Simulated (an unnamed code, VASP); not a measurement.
## C in VASP and in the unnamed code

The input INCAR:

```
SYSTEM = C
PREC     = Accurate       ! precision mode
ENCUT    = 520            ! plane-wave cutoff, eV
EDIFF    = 1E-6           ! SCF threshold, eV
ISMEAR   = -1             ! smearing method
SIGMA    = 0.1            ! smearing width, eV
LREAL    = .False.        ! projectors in reciprocal space
LASPH    = .True.         ! aspherical terms in the spheres
NELM     = 60             ! most SCF steps
ALGO     = Normal         ! electronic algorithm
ISIF     = 2              ! what is computed and relaxed
LWAVE    = .False.        ! write WAVECAR
LCHARG   = .True.         ! write CHGCAR
GGA      = PS             ! functional
LELF     = .True.         ! ELF
LVHAR    = .True.       
NBANDS   = 11             ! bands
```

File KPOINTS:

```
regular mesh
0
Gamma
  16 16 10
  0 0 0
```

The input POSCAR:

```
C
1.0
    2.1457442300     -1.2601918000      0.0000000000
    2.1088957700      1.1963722000      0.0000000000
   -1.3790700000      0.0206860500      3.5028300000
C
2
Direct
    0.8333560000      0.8333560000      0.0000930000
    0.1666440000      0.1666440000      0.9999070000
```

Input for the unnamed code:

```yaml
crystal:
  lattice:
    - [2.14574423, -1.2601918, 0.0]
    - [2.10889577, 1.1963722, 0.0]
    - [-1.37907, 0.02068605, 3.50283]
  atoms:
    - { symbol: C, position: [0.833356, 0.833356, 9.3e-05] }
    - { symbol: C, position: [0.166644, 0.166644, 0.999907] }
basis:
  ecutwfc: 510.0
kpoints:
  mp_grid:
    grid: [16, 16, 10]
hamiltonian:
  xc: pbesol
  pseudopotentials:
    kind: paw
scf:
  occupations:
    method: fermi_dirac
    width: 0.1
output:
  stress: true
```

Alike in both runs: task single point; functional PBEsol; k mesh 16 × 16 × 10; occupations fermi-dirac, width 0.1 eV; no spin polarisation.

|  | VASP | unnamed code |
| --- | --- | --- |
| version | VASP 6.6.1 | unnamed code |
| potentials or method | VASP PAW PBE potentials, release 64 (C), cutoff 520 eV | plane waves, PAW |
| valence electrons in the cell | 8 | 8 |

|  | VASP | unnamed code | unnamed code less VASP |
| --- | --- | --- | --- |
| pressure (GPa) | 1.9 | 1.2 | -0.63 |
| traceless stress, the component that is largest in VASP (GPa) | 13.29 | 13.25 | -0.048 |

VASP's potentials were made for PBE, not for PBEsol.
